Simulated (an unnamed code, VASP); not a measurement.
# One calculation of WS2, two programs

```
W S
1.0
     1.15574    1.13391    6.21789
    -1.86101    1.07444    6.40737
    -0.40413   -1.56786    6.21789
W S
1 2
Direct
  0.99472 0.00508 0.99472
  0.75297 0.75006 0.75297
  0.58361 0.57615 0.58361
```

Alike in both runs: task single point; functional PBEsol; k mesh 12 × 12 × 12; occupations gaussian, width 0.02 eV; no spin polarisation.

|  | VASP | unnamed code |
| --- | --- | --- |
| version | VASP 6.6.1 | unnamed code |
| potentials or method | VASP PAW PBE potentials, release 64 (W_sv, S) | scalar-relativistic, plane waves, PAW |
| plane-wave cutoff (eV) | 520 | 420 |
| valence electrons in the cell | 26 | 26 |

```csv
,VASP,unnamed code,unnamed code less VASP
gap on the k mesh at the Fermi level (eV),0.87,0.85,-0.014
least direct gap on the mesh (eV),1.90,1.89,-0.015
pressure (GPa),12.5,12.4,-0.15
"traceless stress, the component that is largest in VASP (GPa)",23.46,23.44,-0.029
rms of the force components (eV/Å),1.919,1.917,-0.0022
```

VASP's potentials were made for PBE, not for PBEsol. Atom by atom the forces differ by 0.010 eV/Å (rms over components). The unnamed code's warnings: structure snapped to symmetry.

Neither program's run includes spin-orbit coupling.
